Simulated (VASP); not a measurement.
# SiO2 (Cc) in VASP: single point with PBE

Aim: the single point of SiO2 with PBE.

Program: VASP 6.6.1. These are calculated values, not measurements. Logs are shortened: lines on timing, memory, paths and dates and some standing lists are left out, and cuts for length are marked.

## (1) The cell of the first run

It takes space group Cc (No. 9, monoclinic). The conventional cell has a = 8.748 Å, b = 5.149 Å, c = 8.837 Å, α = 90.00°, β = 108.95°, γ = 90.00°. Within 2.2 Å of Si (site symmetry 1) lie 4 O at 1.62 to 1.63 Å. Within 2.2 Å of Si (site symmetry 1) lie 4 O at 1.62 to 1.63 Å. Within 2.2 Å of O (site symmetry 1) lie 2 Si at 1.62 to 1.63 Å. O (site symmetry 1) has 2 Si at 1.62 to 1.63 Å within 2.2 Å. Within 2.2 Å of O (site symmetry 1) lie 2 Si at 1.63 Å. Within 2.2 Å of O (site symmetry 1) lie 2 Si at 1.62 to 1.63 Å.

## (2) Single point, PBE

INCAR

```
SYSTEM = SiO2
ALGO = Normal
EDIFF = 1E-6
ENCUT = 520
GGA = PE
ISIF = 2
ISMEAR = 0
LASPH = .True.
LCHARG = .True.
LELF = .True.
LREAL = .False.
LVHAR = .True.
LWAVE = .False.
NBANDS = 44
NELM = 100
PREC = Accurate
SIGMA = 0.1
```

KPOINTS

```
k-points
0
Gamma
  4 4 2
  0 0 0
```

POSCAR

```
SiO2
1.0
    4.3741750069     -2.5744914835      0.0000000000
    4.3741750069      2.5744914835      0.0000000000
   -2.8703729974      0.0000000000      8.3577706756
Si O
4 8
Direct
    0.8502264237      0.3997448833      0.1251472349
    0.3997448833      0.8502264237      0.6251472349
    0.4794864360      0.0196792746      0.0000323944
    0.0196792746      0.4794864360      0.5000323944
    0.5757297294      0.6982779274      0.0526103885
    0.2529341666      0.1310868967      0.5268489114
    0.7156040991      0.1583556389      0.1086468688
    0.1583556389      0.7156040991      0.6086468688
    0.1310868967      0.2529341666      0.0268489114
    0.6982779274      0.5757297294      0.5526103885
    0.9717036678      0.4969159220      0.3127377763
    0.4969159220      0.9717036678      0.8127377763
```

Potentials or basis: VASP PAW PBE potentials, release 64 (Si, O).

On the command line:

```bash
> cat potpaw_PBE.64/Si/POTCAR potpaw_PBE.64/O/POTCAR > POTCAR
> mpirun -np 1 vasp_std > vasp.out
```

OUTCAR:

```text
SYSTEM = SiO2
   EDIFF = 1E-6
   ENCUT = 520
   GGA = PE
   ISIF = 2
   ISMEAR = 0
   LASPH = .True.
   LREAL = .False.
   NELM = 100
   PREC = Accurate

 ion  position               nearest neighbor table
   1  0.850  0.400  0.125-  11 1.62   9 1.63   5 1.63   7 1.63   3 3.11   3 3.11   4 3.14
   2  0.400  0.850  0.625-  12 1.62   6 1.63  10 1.63   8 1.63   4 3.11   4 3.11   3 3.14
   3  0.479  0.020  0.000-   9 1.62   5 1.62  12 1.63   7 1.63   1 3.11   1 3.11   2 3.14
   4  0.020  0.479  0.500-   6 1.62  10 1.62  11 1.63   8 1.63   2 3.11   2 3.11   1 3.14
   5  0.576  0.698  0.053-   3 1.62   1 1.63
   6  0.253  0.131  0.527-   4 1.62   2 1.63
   7  0.716  0.158  0.109-   1 1.63   3 1.63
   8  0.158  0.716  0.609-   2 1.63   4 1.63
   9  0.131  0.253  0.027-   3 1.62   1 1.63
  10  0.698  0.576  0.553-   4 1.62   2 1.63
  11  0.972  0.497  0.313-   1 1.62   4 1.63
  12  0.497  0.972  0.813-   2 1.62   3 1.63

  LATTYP: Found a base centered monoclinic cell.
 ALAT       =     8.7483500138
 B/A-ratio  =     0.5885661821
 C/A-ratio  =     1.0101255949
 COS(beta)  =    -0.3248155482

  Lattice vectors:

 A1 = (   4.3741750069,  -2.5744914835,   0.0000000000)
 A2 = (   4.3741750069,   2.5744914835,   0.0000000000)
 A3 = (  -2.8703729974,   0.0000000000,   8.3577706756)

Analysis of symmetry for initial positions (statically):
=====================================================================
 Subroutine PRICEL returns:
 Original cell was already a primitive cell.

 Routine SETGRP: Setting up the symmetry group for a
 base centered monoclinic supercell.

 Subroutine GETGRP returns: Found  2 space group operations
 (whereof  1 operations were pure point group operations)
 out of a pool of  4 trial point group operations.

The static configuration has the point symmetry C_1 .
 The point group associated with its full space group is C_1h.

Analysis of symmetry for dynamics (positions and initial velocities):
=====================================================================
 Subroutine PRICEL returns:
 Original cell was already a primitive cell.

 Routine SETGRP: Setting up the symmetry group for a
 base centered monoclinic supercell.

 Subroutine GETGRP returns: Found  2 space group operations
 (whereof  1 operations were pure point group operations)
 out of a pool of  4 trial point group operations.

The dynamic configuration has the point symmetry C_1 .
 The point group associated with its full space group is C_1h.

 Subroutine INISYM returns: Found  2 space group operations
 (whereof  1 operations are pure point group operations),
 and found     1 'primitive' translations

----------------------------------------------------------------------------------------

                                     Primitive cell

  volume of cell :     188.2383

  direct lattice vectors                    reciprocal lattice vectors
     4.374175007 -2.574491484  0.000000000     0.114307269 -0.194213111  0.039257418
     4.374175007  2.574491484  0.000000000     0.114307269  0.194213111  0.039257418
    -2.870372997  0.000000000  8.357770676     0.000000000  0.000000000  0.119649131

  length of vectors
     5.075570253  5.075570253  8.836932262     0.228748834  0.228748834  0.119649131

  position of ions in fractional coordinates (direct lattice)
     0.850226424  0.399744883  0.125147235
     0.399744883  0.850226424  0.625147235
     0.479486436  0.019679275  0.000032394
     0.019679275  0.479486436  0.500032394
     0.575729729  0.698277927  0.052610388
     0.252934167  0.131086897  0.526848911
     0.715604099  0.158355639  0.108646869
     0.158355639  0.715604099  0.608646869
     0.131086897  0.252934167  0.026848911
     0.698277927  0.575729729  0.552610388
     0.971703668  0.496915922  0.312737776
     0.496915922  0.971703668  0.812737776

  ion indices of the primitive-cell ions
   primitive index   ion index
                 1           1
                 2           2
                 3           3
                 4           4
                 5           5
                 6           6
                 7           7
                 8           8
                 9           9
                10          10
                11          11
                12          12

----------------------------------------------------------------------------------------

 KPOINTS: k-points

Automatic generation of k-mesh.
 Grid dimensions read from file:
 generate k-points for:    4    4    2

 Generating k-lattice:

  Cartesian coordinates                     Fractional coordinates (reciprocal lattice)
     0.028576817 -0.048553278  0.009814355     0.250000000  0.000000000  0.000000000
     0.028576817  0.048553278  0.009814355     0.000000000  0.250000000  0.000000000
     0.000000000  0.000000000  0.059824566     0.000000000  0.000000000  0.500000000

  Length of vectors
     0.057187209  0.057187209  0.059824566

  Shift w.r.t. Gamma in fractional coordinates (k-lattice)
     0.000000000  0.000000000  0.000000000

 Subroutine IBZKPT returns following result:
 ===========================================

 Found     14 irreducible k-points:

 Following reciprocal coordinates:
            Coordinates               Weight
  0.000000  0.000000  0.000000      1.000000
  0.250000  0.000000  0.000000      4.000000
  0.500000  0.000000  0.000000      2.000000
  0.250000  0.250000  0.000000      2.000000
  0.500000  0.250000  0.000000      4.000000
 -0.250000  0.250000  0.000000      2.000000
  0.500000  0.500000  0.000000      1.000000
  0.000000  0.000000  0.500000      1.000000
  0.250000  0.000000  0.500000      4.000000
  0.500000  0.000000  0.500000      2.000000
  0.250000  0.250000  0.500000      2.000000
  0.500000  0.250000  0.500000      4.000000
 -0.250000  0.250000  0.500000      2.000000
  0.500000  0.500000  0.500000      1.000000
   k-points           NKPTS =     14   k-points in BZ     NKDIM =     14   number of bands    NBANDS=     44
   number of dos      NEDOS =    301   number of ions     NIONS =     12
   total plane-waves  NPLWV = 112000
   dimension x,y,z NGX =    40 NGY =   40 NGZ =   70
   dimension x,y,z NGXF=    80 NGYF=   80 NGZF=  140
   ions per type =               4   8
   NGX,Y,Z   is equivalent  to a cutoff of  13.10, 13.10, 13.17 a.u.
   NGXF,Y,Z  is equivalent  to a cutoff of  26.20, 26.20, 26.34 a.u.
 SYSTEM =  SiO2
   PREC   = accura    normal or accurate (medium, high low for compatibility)
   ISTART =      0    job   : 0-new  1-cont  2-samecut
   ICHARG =      2    charge: 1-file 2-atom 10-const
   ISPIN  =      1    spin polarized calculation?
   LNONCOLLINEAR =      F non collinear calculations
   LSORBIT =      F    spin-orbit coupling
   LASPH  =      T    aspherical Exc in radial PAW
   ENCUT  =  520.0 eV  38.22 Ry    6.18 a.u.   9.44  9.44 16.43*2*pi/ulx,y,z
   NELM   =    100;   NELMIN=  2; NELMDL= -5     # of ELM steps
   EDIFF  = 0.1E-05   stopping-criterion for ELM
   LREAL  =      F    real-space projection
   EDIFFG = 0.1E-04   stopping-criterion for IOM
   NSW    =      0    number of steps for IOM
   IBRION =     -1    ionic relax: 0-MD 1-quasi-New 2-CG
   NFREE  =      0    steps in history (QN), initial steepest desc. (CG)
   ISIF   =      2    stress and relaxation
   ISYM   =      2    0-nonsym 1-usesym 2-fastsym
   POTIM  = 0.5000    time-step for ionic-motion
   TEBEG  =    0.0;   TEEND  =   0.0 temperature during run
   PSTRESS=    0.0 pullay stress
   NELECT =      64.0000    total number of electrons
   NUPDOWN=      -1.0000    fix difference up-down
   EMIN   =  10.00;   EMAX   =-10.00  energy-range for DOS
   EFERMI =   0.00;   METHOD = LEGACY
   ISMEAR =     0;   SIGMA  =   0.10  broadening in eV -4-tet -1-fermi 0-gaus
   EFERMI_NEDOS =   21; number of points for ismear=-14 and -15
   IALGO  =     38    algorithm
   IMIX   =      4    mixing-type and parameters
     AMIX     =   0.40;   BMIX     =  1.00
     AMIX_MAG =   1.60;   BMIX_MAG =  1.00
  volume/ion in A,a.u.               =      15.69       105.86
  Fermi-wavevector in a.u.,A,eV,Ry     =   1.142612  2.159224 17.763254  1.305562
  Thomas-Fermi vector in A             =   2.279309
   LORBIT       =      0    0 simple, 1 ext, 2 COOP (PROOUT), +10 PAW based schemes
   GGA     = PE    functional components
   LHFCALC =     F    Hartree Fock is set to
   AEXX    =    0.0000 exact exchange contribution
   IVDW    =     0    specifies the selected vdW correction
   LEPSILON=     F    determine dielectric tensor
   LRPA    =     F    only Hartree local field effects (RPA)
 non-spin polarized calculation
 Gauss-broadening in eV      SIGMA  =   0.10
  energy-cutoff  :      520.00
  volume of cell :      188.24
 maximum number of plane-waves:      5092
 NGX is ok and might be reduce to    40
   NGX = 19   NGY = 19   NGZ = 33

 number of electron      63.9999997 magnetization

 Free energy of the ion-electron system (eV)
  ---------------------------------------------------
  ext. energy  EPLUGINS =         0.00000000
  ---------------------------------------------------
  free energy    TOTEN  =       -94.97233989 eV

  energy without entropy =      -94.97233989  energy(sigma->0) =      -94.97233989

 E-fermi :  -0.1033     XC(G=0):  -7.9504

 val. band max:       -0.5290652177   @ k =   0.5000   0.5000   0.0000
 cond. band min:       5.0281561411   @ k =   0.0000   0.0000   0.0000
 fundamental gap:      5.5572213588
 Fermi energy:        -0.1032944764

 k-point     1 :       0.0000    0.0000    0.0000
  band No.  band energies     occupation
      1     -19.7954      2.00000
      2     -19.3818      2.00000
      3     -18.4133      2.00000
      4     -17.8150      2.00000
      5     -17.8145      2.00000
      6     -17.7982      2.00000
[... 36 lines left out ...]
     43      10.5024      0.00000
     44      10.7580      0.00000
[... 570 lines left out ...]
      4     -18.5722      2.00000
      5     -17.8215      2.00000
      6     -17.8215      2.00000
[... 36 lines left out ...]
     43      10.5420      0.00000
     44      10.5420      0.00000

------------------------ aborting loop because EDIFF is reached ----------------------------------------

  FORCE on cell =-STRESS in cart. coord.  units (eV):
  Direction    XX          YY          ZZ          XY          YZ          ZX
  --------------------------------------------------------------------------------------
  -------------------------------------------------------------------------------------
  Total        0.0452394      0.2581883     -0.0144334      0.0000000      0.0000000      0.0869246
  in kB        0.3850516      2.1975518     -0.1228491      0.0000000      0.0000000      0.7398526
  external PRESSURE =       0.8199181 kB  Pullay stress =       0.0000000 kB

 VOLUME and BASIS-vectors are now :
 -----------------------------------------------------------------------------
  energy-cutoff  :      520.00
  volume of cell :      188.24
      direct lattice vectors                 reciprocal lattice vectors
     4.374175007 -2.574491484  0.000000000     0.114307269 -0.194213111  0.039257418
     4.374175007  2.574491484  0.000000000     0.114307269  0.194213111  0.039257418
    -2.870372997  0.000000000  8.357770676     0.000000000  0.000000000  0.119649131

 POSITION                                       TOTAL-FORCE (eV/Angst)
 -----------------------------------------------------------------------------------
      5.10837     -1.15976      1.04595         0.021747     -0.035847      0.012665
      3.67319      1.15976      5.22484         0.021747      0.035847      0.012665
      2.18335     -1.18377      0.00027         0.052759     -0.009247     -0.036495
      0.74816      1.18377      4.17916         0.052759      0.009247     -0.036495
      5.42172      0.31550      0.43971        -0.000353     -0.013019     -0.025117
      0.16752     -0.31369      4.40328        -0.070983     -0.092981     -0.003789
      3.51100     -1.43463      0.90805         0.025474     -0.025948     -0.010111
      2.07581      1.43463      5.08693         0.025474      0.025948     -0.010111
      1.60271      0.31369      0.22440        -0.070983      0.092981     -0.003789
      3.98653     -0.31550      4.61859        -0.000353      0.013019     -0.025117
      5.52633     -1.22234      2.61379        -0.028644      0.023887      0.062847
      4.09114      1.22234      6.79268        -0.028644     -0.023887      0.062847
 -----------------------------------------------------------------------------------
    total drift:                                0.000640      0.000000     -0.000642

  FREE ENERGIE OF THE ION-ELECTRON SYSTEM (eV)
  ---------------------------------------------------
  free  energy   TOTEN  =       -94.9723398898 eV

  energy  without entropy=      -94.9723398898  energy(sigma->0) =      -94.97233989
```

Run time: 3.6 min. Hardware: 1 thread of AMD EPYC 7R43 (Zen 3), shared host; peak memory 0.31 GiB.

Results:

- Free energy: -94.9723 eV
- Pressure: 0.1 GPa
- Largest force: 0.117 eV/Å
- Band gap on the k mesh: 5.56 eV, indirect (least direct gap 5.59 eV)

Forces in eV/Å, atoms in the order of the input:
```
Si   0.022 -0.036  0.013
Si   0.022  0.036  0.013
Si   0.053 -0.009 -0.036
Si   0.053  0.009 -0.036
O    0.000 -0.013 -0.025
O   -0.071 -0.093 -0.004
O    0.025 -0.026 -0.010
O    0.025  0.026 -0.010
O   -0.071  0.093 -0.004
O    0.000  0.013 -0.025
O   -0.029  0.024  0.063
O   -0.029 -0.024  0.063
```

Stress tensor (GPa, compression positive):
```
 0.04  0.00  0.07
 0.00  0.22  0.00
 0.07  0.00 -0.01
```
